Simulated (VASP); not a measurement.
# TaAl2 in VASP: single point with PBE

Aim: the single point of TaAl2 with PBE.

All numbers are computed with VASP 6.6.1; they aren't measurements. Logs are shortened: lines on timing, memory, paths and dates and some standing lists are left out, and cuts for length are marked.

**1. The cell of the first run**

The typed cell holds 6 atoms: a = 2.826 Å, b = 2.825 Å, c = 13.541 Å, α = 90.01°, β = 89.99°, γ = 84.82°.

**2. Single point, PBE**

INCAR

```
ALGO = Fast
EDIFF = 1E-6
ENCUT = 520
GGA = PE
ISIF = 2
ISMEAR = 0
LASPH = True
LCHARG = True
LELF = True
LREAL = False
LVHAR = True
LWAVE = False
NBANDS = 26
NELM = 80
PREC = Accurate
SIGMA = 0.2
```

KPOINTS

```
k-points
0
Gamma
  8 8 2
```

POSCAR

```
TaAl2
1.0
    2.8230746020      0.1297757793      0.0001175295
    0.1254135560      2.8223918403      0.0000488351
    0.0029115604     -0.0016238272     13.5407539026
Ta Al
2 4
Direct
   -0.0033442239     -0.0029410816      0.0000198859
    0.0033643760      0.0029646551      0.4999860026
    0.5043532608      0.5038381082      0.3468037768
    0.4958779114      0.4962519344      0.8468156170
    0.4955443094      0.4961835194      0.1531943089
    0.5042043662      0.5037028645      0.6531804088
```

Potentials or basis: VASP PAW PBE potentials, release 64 (Ta_pv, Al).

On the command line:

```sh
$ cat potpaw_PBE.64/Ta_pv/POTCAR potpaw_PBE.64/Al/POTCAR > POTCAR
$ mpirun -np 1 vasp_std > vasp.out
```

OUTCAR:

```text
EDIFF = 1E-6
   ENCUT = 520
   GGA = PE
   ISIF = 2
   ISMEAR = 0
   LASPH = True
   LREAL = False
   NELM = 80
   PREC = Accurate

 ion  position               nearest neighbor table
   1  0.997  0.997  0.000-   5 2.82   4 2.82   5 2.82   4 2.82   5 2.94   4 2.94   5 2.94   4 2.94

   2  0.003  0.003  0.500-   6 2.82   3 2.82   3 2.82   6 2.82   3 2.94   6 2.94   3 2.94   6 2.94

   3  0.504  0.504  0.347-   5 2.62   2 2.82   2 2.82   2 2.94   2 2.94
   4  0.496  0.496  0.847-   6 2.62   1 2.82   1 2.82   1 2.94   1 2.94
   5  0.496  0.496  0.153-   3 2.62   1 2.82   1 2.82   1 2.94   1 2.94
   6  0.504  0.504  0.653-   4 2.62   2 2.82   2 2.82   2 2.94   2 2.94

  LATTYP: Found a triclinic cell.
 ALAT       =     3.8115031649
 B/A-ratio  =     0.7412237988
 C/A-ratio  =     3.5526021434
 COS(alpha) =     0.0000929724
 COS(beta)  =     0.0002549266
 COS(gamma) =     0.6743294337

  Lattice vectors:

 A1 = (  -2.6976610460,   2.6926160610,  -0.0000686944)
 A2 = (   0.1254135560,   2.8223918403,   0.0000488351)
 A3 = (  -0.0029115604,   0.0016238272, -13.5407539026)

Analysis of symmetry for initial positions (statically):
=====================================================================
 Subroutine PRICEL returns:
 Original cell was already a primitive cell.

 Routine SETGRP: Setting up the symmetry group for a
 triclinic supercell.

 Subroutine GETGRP returns: Found  1 space group operations
 (whereof  1 operations were pure point group operations)
 out of a pool of  2 trial point group operations.

The static configuration has the point symmetry C_1 .

Analysis of symmetry for dynamics (positions and initial velocities):
=====================================================================
 Subroutine PRICEL returns:
 Original cell was already a primitive cell.

 Routine SETGRP: Setting up the symmetry group for a
 triclinic supercell.

 Subroutine GETGRP returns: Found  1 space group operations
 (whereof  1 operations were pure point group operations)
 out of a pool of  2 trial point group operations.

The dynamic configuration has the point symmetry C_1 .

 Subroutine INISYM returns: Found  1 space group operations
 (whereof  1 operations are pure point group operations),
 and found     1 'primitive' translations

----------------------------------------------------------------------------------------

                                     Primitive cell

  volume of cell :     107.6699

  direct lattice vectors                    reciprocal lattice vectors
     2.823074602  0.129775779  0.000117530     0.354948771 -0.015772220 -0.000078213
     0.125413556  2.822391840  0.000048835    -0.016320823  0.355034633  0.000046086
     0.002911560 -0.001623827 13.540753903    -0.000003022 -0.000001144  0.073851132

  length of vectors
     2.826055904  2.825176855 13.540754313     0.355299028  0.355409569  0.073851132

  position of ions in fractional coordinates (direct lattice)
     0.996655776  0.997058918  0.000019886
     0.003364376  0.002964655  0.499986003
     0.504353261  0.503838108  0.346803777
     0.495877911  0.496251934  0.846815617
     0.495544309  0.496183519  0.153194309
     0.504204366  0.503702864  0.653180409

  ion indices of the primitive-cell ions
   primitive index   ion index
                 1           1
                 2           2
                 3           3
                 4           4
                 5           5
                 6           6

----------------------------------------------------------------------------------------

 KPOINTS: k-points

Automatic generation of k-mesh.
 Grid dimensions read from file:
 generate k-points for:    8    8    2

 Generating k-lattice:

  Cartesian coordinates                     Fractional coordinates (reciprocal lattice)
     0.044368596 -0.001971527 -0.000009777     0.125000000  0.000000000  0.000000000
    -0.002040103  0.044379329  0.000005761     0.000000000  0.125000000  0.000000000
    -0.000001511 -0.000000572  0.036925566     0.000000000  0.000000000  0.500000000

  Length of vectors
     0.044412378  0.044426196  0.036925566

  Shift w.r.t. Gamma in fractional coordinates (k-lattice)
     0.000000000  0.000000000  0.000000000

 Subroutine IBZKPT returns following result:
 ===========================================

 Found     68 irreducible k-points:

 Following reciprocal coordinates:
            Coordinates               Weight
  0.000000  0.000000  0.000000      1.000000
  0.125000  0.000000  0.000000      2.000000
  0.250000  0.000000  0.000000      2.000000
  0.375000  0.000000  0.000000      2.000000
  0.500000  0.000000  0.000000      1.000000
  0.000000  0.125000 -0.000000      2.000000
[... 16 lines left out ...]
  0.125000  0.375000 -0.000000      2.000000
  0.250000  0.375000  0.000000      2.000000
 [... further k-points ...]
   k-points           NKPTS =     68   k-points in BZ     NKDIM =     68   number of bands    NBANDS=     26
   number of dos      NEDOS =    301   number of ions     NIONS =      6
   total plane-waves  NPLWV =  62208
   dimension x,y,z NGX =    24 NGY =   24 NGZ =  108
   dimension x,y,z NGXF=    48 NGYF=   48 NGZF=  216
   ions per type =               2   4
   NGX,Y,Z   is equivalent  to a cutoff of  14.12, 14.12, 13.26 a.u.
   NGXF,Y,Z  is equivalent  to a cutoff of  28.24, 28.25, 26.52 a.u.
 SYSTEM =  unknown system
   PREC   = accura    normal or accurate (medium, high low for compatibility)
   ISTART =      0    job   : 0-new  1-cont  2-samecut
   ICHARG =      2    charge: 1-file 2-atom 10-const
   ISPIN  =      1    spin polarized calculation?
   LNONCOLLINEAR =      F non collinear calculations
   LSORBIT =      F    spin-orbit coupling
   LASPH  =      T    aspherical Exc in radial PAW
   ENCUT  =  520.0 eV  38.22 Ry    6.18 a.u.   5.25  5.25 25.18*2*pi/ulx,y,z
   NELM   =     80;   NELMIN=  2; NELMDL= -5     # of ELM steps
   EDIFF  = 0.1E-05   stopping-criterion for ELM
   LREAL  =      F    real-space projection
   EDIFFG = 0.1E-04   stopping-criterion for IOM
   NSW    =      0    number of steps for IOM
   IBRION =     -1    ionic relax: 0-MD 1-quasi-New 2-CG
   NFREE  =      0    steps in history (QN), initial steepest desc. (CG)
   ISIF   =      2    stress and relaxation
   ISYM   =      2    0-nonsym 1-usesym 2-fastsym
   POTIM  = 0.5000    time-step for ionic-motion
   TEBEG  =    0.0;   TEEND  =   0.0 temperature during run
   PSTRESS=    0.0 pullay stress
   NELECT =      34.0000    total number of electrons
   NUPDOWN=      -1.0000    fix difference up-down
   EMIN   =  10.00;   EMAX   =-10.00  energy-range for DOS
   EFERMI =   0.00;   METHOD = LEGACY
   ISMEAR =     0;   SIGMA  =   0.20  broadening in eV -4-tet -1-fermi 0-gaus
   EFERMI_NEDOS =   21; number of points for ismear=-14 and -15
   IALGO  =     68    algorithm
   IMIX   =      4    mixing-type and parameters
     AMIX     =   0.40;   BMIX     =  1.00
     AMIX_MAG =   1.60;   BMIX_MAG =  1.00
  volume/ion in A,a.u.               =      17.94       121.10
  Fermi-wavevector in a.u.,A,eV,Ry     =   1.114815  2.106696 16.909504  1.242813
  Thomas-Fermi vector in A             =   2.251414
   LORBIT       =      0    0 simple, 1 ext, 2 COOP (PROOUT), +10 PAW based schemes
   GGA     = PE    functional components
   LHFCALC =     F    Hartree Fock is set to
   AEXX    =    0.0000 exact exchange contribution
   IVDW    =     0    specifies the selected vdW correction
   LEPSILON=     F    determine dielectric tensor
   LRPA    =     F    only Hartree local field effects (RPA)
 non-spin polarized calculation
 RMM-DIIS sequential band-by-band and
 Gauss-broadening in eV      SIGMA  =   0.20
  energy-cutoff  :      520.00
  volume of cell :      107.67
 maximum number of plane-waves:      2928
 NGX is ok and might be reduce to    24
   NGX = 11   NGY = 11   NGZ = 51

 number of electron      33.9999999 magnetization

 Free energy of the ion-electron system (eV)
  ---------------------------------------------------
  ext. energy  EPLUGINS =         0.00000000
  ---------------------------------------------------
  free energy    TOTEN  =       -39.53102793 eV

  energy without entropy =      -39.48073944  energy(sigma->0) =      -39.50588368

 E-fermi :   6.4179     XC(G=0): -10.7428

 val. band max:        6.4133219971   @ k =   0.3750   0.3750   0.0000
 cond. band min:       6.4263212540   @ k =   0.5000   0.5000   0.0000
 fundamental gap:      0.0129992569
 Fermi energy:         6.4178603988

 k-point     1 :       0.0000    0.0000    0.0000
  band No.  band energies     occupation
      1     -27.8491      2.00000
      2     -27.8491      2.00000
      3     -27.3340      2.00000
      4     -27.3340      2.00000
      5     -27.2292      2.00000
      6     -27.2292      2.00000
[... 18 lines left out ...]
     25      13.9643      0.00000
     26      14.7068      0.00000

 k-point     2 :       0.1250    0.0000    0.0000
  band No.  band energies     occupation
      1     -27.8327      2.00000
      2     -27.8327      2.00000
      3     -27.4365      2.00000
      4     -27.4364      2.00000
      5     -27.2562      2.00000
      6     -27.2561      2.00000
[... 18 lines left out ...]
     25      11.5369      0.00000
     26      12.5735      0.00000

 k-point     3 :       0.2500    0.0000    0.0000
  band No.  band energies     occupation
      1     -27.7929      2.00000
      2     -27.7929      2.00000
      3     -27.7529      2.00000
      4     -27.7529      2.00000
      5     -27.2406      2.00000
      6     -27.2405      2.00000
[... 572 lines left out ...]
 k-point    23 :       0.1250    0.3750   -0.0000
  band No.  band energies     occupation
      1     -28.0431      2.00000
      2     -28.0430      2.00000
      3     -27.7384      2.00000
      4     -27.7384      2.00000
      5     -27.3467      2.00000
      6     -27.3467      2.00000
[... 18 lines left out ...]
     25      10.6615      0.00000
     26      11.3960      0.00000

 k-point    24 :       0.2500    0.3750    0.0000
  band No.  band energies     occupation
      1     -27.9999      2.00000
      2     -27.9999      2.00000
      3     -27.7025      2.00000
      4     -27.7024      2.00000
      5     -27.6568      2.00000
      6     -27.6568      2.00000
[... 18 lines left out ...]
     25      11.1151      0.00000
     26      11.3960      0.00000

 [... further k-points ...]

------------------------ aborting loop because EDIFF is reached ----------------------------------------

  FORCE on cell =-STRESS in cart. coord.  units (eV):
  Direction    XX          YY          ZZ          XY          YZ          ZX
  --------------------------------------------------------------------------------------
  -------------------------------------------------------------------------------------
  Total        0.0170876      0.0585550     -0.0433100      0.0327913      0.0095051     -0.0088430
  in kB        0.2542718      0.8713249     -0.6444722      0.4879487      0.1414398     -0.1315876
  external PRESSURE =       0.1603748 kB  Pullay stress =       0.0000000 kB

 VOLUME and BASIS-vectors are now :
 -----------------------------------------------------------------------------
  energy-cutoff  :      520.00
  volume of cell :      107.67
      direct lattice vectors                 reciprocal lattice vectors
     2.823074602  0.129775779  0.000117530     0.354948771 -0.015772220 -0.000078213
     0.125413556  2.822391840  0.000048835    -0.016320823  0.355034633  0.000046086
     0.002911560 -0.001623827 13.540753903    -0.000003022 -0.000001144  0.073851132

 POSITION                                       TOTAL-FORCE (eV/Angst)
 -----------------------------------------------------------------------------------
      2.93868      2.94343      0.00044        -0.000038      0.000261     -0.002597
      0.01133      0.00799      6.77019        -0.000250     -0.000627      0.001391
      1.48802      1.48692      4.69607         0.001171     -0.000364     -0.005210
      1.46460      1.46360     11.46660         0.000366     -0.001123     -0.004813
      1.46163      1.46449      2.07445        -0.000372      0.000224      0.005680
      1.48848      1.48602      8.84464        -0.000878      0.001629      0.005549
 -----------------------------------------------------------------------------------
    total drift:                               -0.000000     -0.000003     -0.000022

  FREE ENERGIE OF THE ION-ELECTRON SYSTEM (eV)
  ---------------------------------------------------
  free  energy   TOTEN  =       -39.5310279278 eV

  energy  without entropy=      -39.4807394354  energy(sigma->0) =      -39.50588368
```

Run time: 3.1 min. Hardware: 1 thread of Intel Xeon Platinum 8259CL at 2.50GHz (Skylake/Cascade Lake), shared host; peak memory 0.34 GiB.

What came out:

| Item | Value |
| --- | --- |
| Free energy | -39.5310 eV |
| Pressure | 0.0 GPa |
| Largest force | 0.006 eV/Å |
| Band gap on the k mesh | zero (band 17 reaches 8.71 eV, above the bottom of band 18 at 5.05 eV) |

Forces on the atoms (eV/Å):
```
Ta   0.000  0.000 -0.003
Ta   0.000 -0.001  0.001
Al   0.001  0.000 -0.005
Al   0.000 -0.001 -0.005
Al   0.000  0.000  0.006
Al  -0.001  0.002  0.006
```

Levels at points of the mesh, in eV from the Fermi level:
| k point | band 15 | band 16 | band 17 | band 18 | band 19 | band 20 |
| --- | --- | --- | --- | --- | --- | --- |
| (0.00, 0.00, 0.00) | -2.04 | -1.29 | 2.29 | 2.31 | 2.91 | 2.92 |
| (0.50, 0.00, 0.00) | -1.97 | -1.86 | -1.41 | -0.90 | 1.54 | 2.06 |
| (0.00, 0.50, 0.00) | -1.96 | -1.86 | -1.41 | -0.90 | 1.54 | 2.06 |
| (0.50, 0.50, 0.00) | -0.49 | -0.10 | 0.01 | 0.13 | 0.58 | 1.34 |
| (0.00, 0.00, 0.50) | -1.57 | -1.57 | 2.30 | 2.30 | 2.93 | 2.93 |
| (0.50, 0.00, 0.50) | -1.50 | -1.50 | -1.37 | -1.37 | 2.05 | 2.05 |
| (0.00, 0.50, 0.50) | -1.50 | -1.50 | -1.37 | -1.37 | 2.04 | 2.04 |
| (0.50, 0.50, 0.50) | -0.51 | -0.51 | 0.18 | 0.18 | 0.59 | 0.59 |

Caveat: spin-orbit coupling is left out, which moves the levels of the heavy elements.
